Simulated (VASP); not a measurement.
# Hf15TaSi16O64 (a cell with a defect): single point with r2SCAN

System: Hf15TaSi16O64 (a cell with a defect).

```
CELL_PARAMETERS angstrom
-6.64653 6.64653 6.01473
6.64653 -6.64653 6.01473
6.64653 6.64653 -6.01473
ATOMIC_POSITIONS crystal
Hf 0.99974 0.00001 0.00022
Hf 0.37375 0.12241 0.24880
Hf 0.99985 0.99990 0.50022
Hf 0.37488 0.12505 0.75013
Hf 0.99910 0.49914 0.00023
Hf 0.37453 0.62600 0.24882
Hf 0.99975 0.49983 0.50006
Hf 0.37375 0.62523 0.75163
Hf 0.50062 0.00067 0.00022
Hf 0.87509 0.12506 0.25035
Hf 0.49992 0.00000 0.50039
Hf 0.87469 0.12466 0.75010
Hf 0.49994 0.49983 0.00022
Hf 0.87471 0.62487 0.25032
Hf 0.87735 0.62601 0.75167
Si 0.12734 0.37485 0.25280
Si 0.24994 0.25001 0.00042
Si 0.12439 0.37428 0.75007
Si 0.25102 0.25107 0.50023
Si 0.12439 0.87462 0.25038
Si 0.24986 0.74991 0.00023
Si 0.12514 0.87538 0.75007
Si 0.24994 0.74980 0.50022
Si 0.62490 0.37752 0.25276
Si 0.74985 0.24991 0.00023
Si 0.62224 0.37486 0.74769
Si 0.74974 0.25002 0.50023
Si 0.62547 0.87538 0.25040
Si 0.74975 0.74982 0.00003
Si 0.62490 0.87242 0.74766
Si 0.74867 0.74873 0.50021
O 0.06913 0.16107 0.40833
O 0.03611 0.37708 0.34364
O 0.03609 0.19277 0.15932
O 0.25224 0.16024 0.09338
O 0.34595 0.25626 0.41049
O 0.31205 0.46406 0.34829
O 0.12789 0.46655 0.16163
O 0.34062 0.43275 0.09340
O 0.06715 0.15910 0.90826
O 0.03436 0.37674 0.84254
O 0.03377 0.19159 0.65796
O 0.25290 0.16105 0.59210
O 0.34057 0.24876 0.90826
O 0.30738 0.46502 0.84127
O 0.12392 0.46501 0.65780
O 0.34594 0.43573 0.59000
O 0.06715 0.65916 0.40833
O 0.03377 0.87608 0.34246
O 0.03440 0.69212 0.15792
O 0.25098 0.65914 0.09209
O 0.34060 0.74750 0.40815
O 0.30737 0.96643 0.34267
O 0.12391 0.96641 0.15919
O 0.34060 0.93253 0.09210
O 0.06724 0.65915 0.90837
O 0.03334 0.87584 0.84126
O 0.03336 0.69239 0.65781
O 0.25225 0.65915 0.59230
O 0.34061 0.74881 0.90836
O 0.30764 0.96541 0.84256
O 0.12364 0.96596 0.65797
O 0.34058 0.93260 0.59211
O 0.56701 0.16025 0.40816
O 0.53568 0.38378 0.34825
O 0.53320 0.19466 0.16160
O 0.75088 0.15905 0.09214
O 0.84065 0.24878 0.40834
O 0.80698 0.46615 0.34362
O 0.62269 0.46613 0.15929
O 0.84073 0.43268 0.09215
O 0.56708 0.15905 0.90833
O 0.53359 0.37707 0.84112
O 0.53362 0.19277 0.65685
O 0.75098 0.15910 0.59211
O 0.84070 0.24887 0.90831
O 0.80510 0.46657 0.83887
O 0.61600 0.46409 0.65221
O 0.83952 0.43275 0.59231
O 0.56401 0.65381 0.41048
O 0.53474 0.87584 0.34266
O 0.53477 0.69239 0.15922
O 0.75100 0.65916 0.09216
O 0.83868 0.74685 0.40832
O 0.80817 0.96599 0.34249
O 0.62300 0.96540 0.15792
O 0.84065 0.93261 0.09218
O 0.56701 0.65915 0.90706
O 0.53320 0.87190 0.83882
O 0.53568 0.68770 0.65220
O 0.74351 0.65383 0.58998
O 0.83951 0.74752 0.90706
O 0.80698 0.96366 0.84112
O 0.62268 0.96364 0.65681
O 0.83867 0.93063 0.59209
Ta 0.49985 0.49990 0.50023
```

```json
{
 "Program": "VASP 6.6.1",
 "Task": "single point",
 "Functional": "r2SCAN",
 "Potentials or basis": "VASP PAW PBE potentials, release 64 (Hf_pv, Si, O, Ta_pv)",
 "Cutoff": "580 eV",
 "k mesh": "1 × 1 × 1",
 "Occupations": "fermi-dirac, width 0.01 eV",
 "Spin": "no spin polarisation",
 "Dipole correction": "no",
 "Charge": "1",
 "Further INCAR settings": "LREAL = Auto; ALGO = Normal; EDIFF = 1e-06; NBANDS = 358; NELECT = 608.0"
}
```

```
Largest force : 0.235 eV/Å
```

Forces in eV/Å, atoms in the order of the input:
```
Hf   0.011 -0.010  0.000
Hf  -0.082  0.002 -0.016
Hf   0.000  0.000  0.000
Hf  -0.002  0.000 -0.002
Hf   0.001 -0.001  0.016
Hf   0.001 -0.083  0.016
Hf  -0.011 -0.011  0.000
Hf   0.083  0.000 -0.014
Hf   0.000 -0.001 -0.014
Hf  -0.001 -0.001 -0.003
Hf   0.013  0.012  0.001
Hf   0.000  0.000  0.002
Hf  -0.010  0.012 -0.001
Hf  -0.001  0.001  0.001
Hf  -0.002  0.083  0.017
Si   0.001 -0.017 -0.009
Si  -0.002  0.000 -0.001
Si   0.001 -0.001 -0.003
Si   0.003  0.002 -0.033
Si   0.000  0.000 -0.003
Si   0.000 -0.001  0.002
Si  -0.002  0.001  0.002
Si   0.002 -0.001  0.001
Si  -0.015  0.002  0.008
Si  -0.001 -0.001  0.001
Si   0.000  0.018 -0.011
Si  -0.002  0.000 -0.001
Si   0.001 -0.001  0.002
Si   0.001  0.002  0.001
Si   0.014  0.000  0.010
Si   0.002  0.003  0.030
O    0.000  0.077  0.040
O   -0.074  0.002  0.027
O    0.074  0.002  0.027
O   -0.003 -0.070  0.029
O    0.042  0.000 -0.130
O   -0.001 -0.216 -0.091
O    0.000  0.116 -0.018
O   -0.070 -0.004 -0.030
O    0.001  0.079  0.028
O   -0.080  0.001  0.029
O    0.073  0.001  0.026
O    0.000 -0.078  0.041
O    0.080  0.000 -0.028
O    0.003 -0.084 -0.022
O    0.003  0.084 -0.023
O   -0.044 -0.001 -0.129
O    0.001  0.079  0.028
O   -0.072 -0.001  0.026
O    0.079 -0.001  0.029
O    0.000 -0.054  0.029
O    0.070 -0.004 -0.029
O   -0.003 -0.084 -0.022
O   -0.003  0.083 -0.022
O   -0.054  0.000 -0.030
O    0.000  0.052  0.029
O   -0.082  0.003  0.022
O    0.084  0.002  0.022
O    0.003 -0.069  0.029
O    0.053  0.000 -0.030
O    0.000 -0.078 -0.031
O    0.000  0.074 -0.025
O   -0.080  0.000 -0.028
O   -0.004  0.070  0.031
O   -0.214 -0.001  0.091
O    0.116  0.000  0.017
O    0.000 -0.079  0.024
O    0.079  0.000 -0.028
O    0.001 -0.075 -0.027
O    0.002  0.075 -0.028
O   -0.080 -0.001 -0.025
O    0.000  0.079  0.025
O   -0.074 -0.002  0.027
O    0.074 -0.002  0.028
O    0.000 -0.078  0.028
O    0.079  0.000 -0.025
O    0.000 -0.117 -0.018
O   -0.001  0.215 -0.091
O   -0.070  0.003 -0.030
O    0.000  0.041  0.131
O   -0.083 -0.003  0.022
O    0.083 -0.003  0.022
O    0.001 -0.079  0.028
O    0.077  0.000 -0.039
O    0.000 -0.075 -0.025
O   -0.001  0.079 -0.030
O   -0.080  0.000 -0.028
O    0.004  0.070  0.030
O   -0.118  0.001  0.017
O    0.217 -0.001  0.092
O   -0.001 -0.042  0.131
O    0.070  0.004 -0.029
O   -0.001 -0.075 -0.027
O   -0.001  0.075 -0.028
O   -0.078  0.001 -0.039
Ta   0.001  0.001  0.000
```

Levels at points of the mesh, in eV from the Fermi level:
| k point | band 300 | band 301 | band 302 | band 303 | band 304 | band 305 | band 306 | band 307 | band 308 | band 309 |
| --- | --- | --- | --- | --- | --- | --- | --- | --- | --- | --- |
| (0.00, 0.00, 0.00) | -0.45 | -0.45 | -0.45 | -0.41 | -0.24 | 3.88 | 5.00 | 5.00 | 5.41 | 5.60 |

Wall time 55 min on 1 thread of Intel Xeon 8259CL (shared host), peak memory 1.7 GiB.

Caveat: the k points lie up to 0.70 Å⁻¹ apart; the cell carries a net charge on a neutralising background, which shifts energy and pressure; the cell is charged against a uniform background, so pressure and absolute levels hang on convention; the PAW data sets were made with another functional, which shifts forces and pressure a little; spin-orbit coupling is left out, which moves the levels of the heavy elements.
